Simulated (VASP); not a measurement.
# Fe (Fm-3m) in VASP: notebook

Fe is run at these levels: PBE; tasks: single point.

Everything below comes from runs of VASP 6.6.1. Logs are shortened: lines on timing, memory, paths and dates and some standing lists are left out, and cuts for length are marked.

## (1) The cell of the first run

The structure is cubic, space group Fm-3m (No. 225). The conventional cell has a = 3.473 Å, b = 3.473 Å, c = 3.473 Å, α = 90.00°, β = 90.00°, γ = 90.00°. Within 3.2 Å of Fe (site symmetry m-3m) lie 12 Fe at 2.46 Å.

## (2) Single point, PBE

INCAR

```
PREC = Accurate ; ENCUT = 520
EDIFF = 1E-6 ; ISMEAR = -1
SIGMA = 0.06122561905347299 ; LREAL = False
LASPH = True ; NELM = 60
ALGO = Normal ; ISIF = 2
LWAVE = False ; LCHARG = True
GGA = PE ; LELF = True
LVHAR = True ; NBANDS = 10
```

KPOINTS

```
Automatic mesh
0
Gamma
  27 27 27
```

POSCAR

```
Fe
1.0
    0.0000000000      1.7364694895      1.7364694895
    1.7364694895      0.0000000000      1.7364694895
    1.7364694895      1.7364694895      0.0000000000
Fe
1
Direct
    0.0000000000      0.0000000000      0.0000000000
```

Potentials or basis: VASP PAW PBE potentials, release 64 (Fe).

Command:

```console
$ cat potpaw_PBE.64/Fe/POTCAR > POTCAR
$ mpirun -np 1 vasp_std > vasp.out
```

OUTCAR:

```text
PREC = Accurate
   ENCUT = 520
   EDIFF = 1E-6
   ISMEAR = -1
   LREAL = False
   LASPH = True
   NELM = 60
   ISIF = 2
   GGA = PE

 ion  position               nearest neighbor table
   1  0.000  0.000  0.000-

  LATTYP: Found a face centered cubic cell.
 ALAT       =     3.4729389790

  Lattice vectors:

 A1 = (   0.0000000000,   1.7364694895,   1.7364694895)
 A2 = (   1.7364694895,   0.0000000000,   1.7364694895)
 A3 = (   1.7364694895,   1.7364694895,   0.0000000000)

Analysis of symmetry for initial positions (statically):
=====================================================================
 Subroutine PRICEL returns:
 Original cell was already a primitive cell.

 Routine SETGRP: Setting up the symmetry group for a
 face centered cubic supercell.

 Subroutine GETGRP returns: Found 48 space group operations
 (whereof 48 operations were pure point group operations)
 out of a pool of 48 trial point group operations.

The static configuration has the point symmetry O_h .

Analysis of symmetry for dynamics (positions and initial velocities):
=====================================================================
 Subroutine PRICEL returns:
 Original cell was already a primitive cell.

 Routine SETGRP: Setting up the symmetry group for a
 face centered cubic supercell.

 Subroutine GETGRP returns: Found 48 space group operations
 (whereof 48 operations were pure point group operations)
 out of a pool of 48 trial point group operations.

The dynamic configuration has the point symmetry O_h .

 Subroutine INISYM returns: Found 48 space group operations
 (whereof 48 operations are pure point group operations),
 and found     1 'primitive' translations

----------------------------------------------------------------------------------------

                                     Primitive cell

  volume of cell :      10.4720

  direct lattice vectors                    reciprocal lattice vectors
     0.000000000  1.736469489  1.736469489    -0.287940562  0.287940562  0.287940562
     1.736469489  0.000000000  1.736469489     0.287940562 -0.287940562  0.287940562
     1.736469489  1.736469489  0.000000000     0.287940562  0.287940562 -0.287940562

  length of vectors
     2.455738703  2.455738703  2.455738703     0.498727682  0.498727682  0.498727682

  position of ions in fractional coordinates (direct lattice)
     0.000000000  0.000000000  0.000000000

  ion indices of the primitive-cell ions
   primitive index   ion index
                 1           1

----------------------------------------------------------------------------------------

 KPOINTS: Automatic mesh

Automatic generation of k-mesh.
 Grid dimensions read from file:
 generate k-points for:   27   27   27

 Generating k-lattice:

  Cartesian coordinates                     Fractional coordinates (reciprocal lattice)
    -0.010664465  0.010664465  0.010664465     0.037037037  0.000000000  0.000000000
     0.010664465 -0.010664465  0.010664465     0.000000000  0.037037037  0.000000000
     0.010664465  0.010664465 -0.010664465     0.000000000  0.000000000  0.037037037

  Length of vectors
     0.018471396  0.018471396  0.018471396

  Shift w.r.t. Gamma in fractional coordinates (k-lattice)
     0.000000000  0.000000000  0.000000000

 Subroutine IBZKPT returns following result:
 ===========================================

 Found    560 irreducible k-points:

 Following reciprocal coordinates:
            Coordinates               Weight
  0.000000  0.000000  0.000000      1.000000
  0.037037  0.000000  0.000000      8.000000
  0.074074  0.000000  0.000000      8.000000
  0.111111  0.000000  0.000000      8.000000
  0.148148  0.000000  0.000000      8.000000
  0.185185  0.000000  0.000000      8.000000
[... 16 lines left out ...]
  0.333333  0.037037  0.000000     24.000000
  0.370370  0.037037  0.000000     24.000000
 [... further k-points ...]
   k-points           NKPTS =    560   k-points in BZ     NKDIM =    560   number of bands    NBANDS=     10
   number of dos      NEDOS =    301   number of ions     NIONS =      1
   total plane-waves  NPLWV =   5832
   dimension x,y,z NGX =    18 NGY =   18 NGZ =   18
   dimension x,y,z NGXF=    36 NGYF=   36 NGZF=   36
   ions per type =               1
   NGX,Y,Z   is equivalent  to a cutoff of  12.19, 12.19, 12.19 a.u.
   NGXF,Y,Z  is equivalent  to a cutoff of  24.37, 24.37, 24.37 a.u.
 SYSTEM =  unknown system
   PREC   = accura    normal or accurate (medium, high low for compatibility)
   ISTART =      0    job   : 0-new  1-cont  2-samecut
   ICHARG =      2    charge: 1-file 2-atom 10-const
   ISPIN  =      1    spin polarized calculation?
   LNONCOLLINEAR =      F non collinear calculations
   LSORBIT =      F    spin-orbit coupling
   LASPH  =      T    aspherical Exc in radial PAW
   ENCUT  =  520.0 eV  38.22 Ry    6.18 a.u.   4.57  4.57  4.57*2*pi/ulx,y,z
   NELM   =     60;   NELMIN=  2; NELMDL= -5     # of ELM steps
   EDIFF  = 0.1E-05   stopping-criterion for ELM
   LREAL  =      F    real-space projection
   EDIFFG = 0.1E-04   stopping-criterion for IOM
   NSW    =      0    number of steps for IOM
   IBRION =     -1    ionic relax: 0-MD 1-quasi-New 2-CG
   NFREE  =      0    steps in history (QN), initial steepest desc. (CG)
   ISIF   =      2    stress and relaxation
   ISYM   =      2    0-nonsym 1-usesym 2-fastsym
   POTIM  = 0.5000    time-step for ionic-motion
   TEBEG  =    0.0;   TEEND  =   0.0 temperature during run
   PSTRESS=    0.0 pullay stress
   NELECT =       8.0000    total number of electrons
   NUPDOWN=      -1.0000    fix difference up-down
   EMIN   =  10.00;   EMAX   =-10.00  energy-range for DOS
   EFERMI =   0.00;   METHOD = LEGACY
   ISMEAR =    -1;   SIGMA  =   0.06  broadening in eV -4-tet -1-fermi 0-gaus
   EFERMI_NEDOS =   21; number of points for ismear=-14 and -15
   IALGO  =     38    algorithm
   IMIX   =      4    mixing-type and parameters
     AMIX     =   0.40;   BMIX     =  1.00
     AMIX_MAG =   1.60;   BMIX_MAG =  1.00
  volume/ion in A,a.u.               =      10.47        70.67
  Fermi-wavevector in a.u.,A,eV,Ry     =   1.496561  2.828090 30.472886  2.239694
  Thomas-Fermi vector in A             =   2.608561
   LORBIT       =      0    0 simple, 1 ext, 2 COOP (PROOUT), +10 PAW based schemes
   GGA     = PE    functional components
   LHFCALC =     F    Hartree Fock is set to
   AEXX    =    0.0000 exact exchange contribution
   IVDW    =     0    specifies the selected vdW correction
   LEPSILON=     F    determine dielectric tensor
   LRPA    =     F    only Hartree local field effects (RPA)
 non-spin polarized calculation
  energy-cutoff  :      520.00
  volume of cell :       10.47
 maximum number of plane-waves:       296
   NGX =  9   NGY =  9   NGZ =  9

 number of electron       8.0000003 magnetization

 Free energy of the ion-electron system (eV)
  ---------------------------------------------------
  ext. energy  EPLUGINS =         0.00000000
  ---------------------------------------------------
  free energy    TOTEN  =        -8.08129726 eV

  energy without entropy =       -8.05881297  energy(sigma->0) =       -8.07005512

 E-fermi :   6.5427     XC(G=0): -13.6336

 val. band max:        6.5418374483   @ k =   0.1111   0.0741   0.0000
 cond. band min:       6.5432908609   @ k =   0.3704   0.2963   0.0741
 fundamental gap:      0.0014534126
 Fermi energy:         6.5427056434

 k-point     1 :       0.0000    0.0000    0.0000
  band No.  band energies     occupation
      1      -2.1560      2.00000
      2       4.9712      2.00000
      3       4.9712      2.00000
      4       4.9712      2.00000
      5       6.4703      1.53069
      6       6.4703      1.53069
      7      29.6794      0.00000
      8      35.0197      0.00000
      9      35.0197      0.00000
     10      35.0197      0.00000

 k-point     2 :       0.0370    0.0000    0.0000
  band No.  band energies     occupation
      1      -2.0984      2.00000
      2       4.9496      2.00000
      3       4.9881      2.00000
      4       4.9881      2.00000
      5       6.4620      1.57799
      6       6.4620      1.57799
      7      29.6239      0.00000
      8      34.1924      0.00000
      9      34.9452      0.00000
     10      34.9452      0.00000

 k-point     3 :       0.0741    0.0000    0.0000
  band No.  band energies     occupation
      1      -1.9269      2.00000
      2       4.8877      2.00000
      3       5.0360      2.00000
      4       5.0360      2.00000
      5       6.4399      1.68566
      6       6.4399      1.68566
      7      29.3726      0.00000
      8      32.7559      0.00000
      9      34.7542      0.00000
     10      34.7542      0.00000

 k-point     4 :       0.1111    0.0000    0.0000
  band No.  band energies     occupation
      1      -1.6464      2.00000
      2       4.7938      2.00000
      3       5.1056      2.00000
      4       5.1056      2.00000
      5       6.4136      1.78353
      6       6.4136      1.78353
      7      28.6470      0.00000
      8      31.6210      0.00000
      9      34.5084      0.00000
     10      34.5084      0.00000
[... 222 lines left out ...]
 k-point    22 :       0.2963    0.0370    0.0000
  band No.  band energies     occupation
      1       0.6877      2.00000
      2       4.4680      2.00000
      3       5.1690      2.00000
      4       5.2172      2.00000
      5       6.6658      0.23611
      6       6.8672      0.00994
      7      21.1559      0.00000
      8      29.5240      0.00000
      9      32.2796      0.00000
     10      34.9563      0.00000

 k-point    23 :       0.3333    0.0370    0.0000
  band No.  band energies     occupation
      1       1.1597      2.00000
      2       4.6517      2.00000
      3       5.0878      2.00000
      4       5.1496      2.00000
      5       6.8852      0.00741
      6       7.0412      0.00058
      7      19.5458      0.00000
      8      29.1517      0.00000
      9      32.1511      0.00000
     10      34.6640      0.00000

 k-point    24 :       0.3704    0.0370    0.0000
  band No.  band energies     occupation
      1       1.5044      2.00000
      2       4.9725      2.00000
      3       5.0415      2.00000
      4       5.0761      2.00000
      5       7.1183      0.00017
      6       7.2091      0.00004
      7      18.0428      0.00000
      8      28.8075      0.00000
      9      32.0885      0.00000
     10      34.2313      0.00000

 [... further k-points ...]
[... 5 lines left out ...]
  --------------------------------------------------------------------------------------
  -------------------------------------------------------------------------------------
  Total       -0.3942791     -0.3942791     -0.3942791      0.0000000      0.0000000     -0.0000000
  in kB      -60.3229932    -60.3229932    -60.3229932      0.0000000      0.0000000     -0.0000000
  external PRESSURE =     -60.3229932 kB  Pullay stress =       0.0000000 kB

 VOLUME and BASIS-vectors are now :
 -----------------------------------------------------------------------------
  energy-cutoff  :      520.00
  volume of cell :       10.47
      direct lattice vectors                 reciprocal lattice vectors
     0.000000000  1.736469489  1.736469489    -0.287940562  0.287940562  0.287940562
     1.736469489  0.000000000  1.736469489     0.287940562 -0.287940562  0.287940562
     1.736469489  1.736469489  0.000000000     0.287940562  0.287940562 -0.287940562

 POSITION                                       TOTAL-FORCE (eV/Angst)
 -----------------------------------------------------------------------------------
      0.00000      0.00000      0.00000        -0.000000      0.000000     -0.000000
 -----------------------------------------------------------------------------------
    total drift:                                0.000000      0.000000      0.000000

  FREE ENERGIE OF THE ION-ELECTRON SYSTEM (eV)
  ---------------------------------------------------
  free  energy   TOTEN  =        -8.0812972643 eV

  energy  without entropy=       -8.0588129724  energy(sigma->0) =       -8.07005512
```

It took 73 s on 1 thread of Intel Xeon 6975P-C, shared host; peak memory 0.17 GiB.

What came out:

```
Free energy            : -8.0813 eV
Pressure               : -6.0 GPa
Band gap on the k mesh : zero (band 4 reaches 7.75 eV, above the bottom of band 5 at 5.77 eV)
```

Caveat: the run has no spin polarisation.

(Part 1 of 2 ends here.)
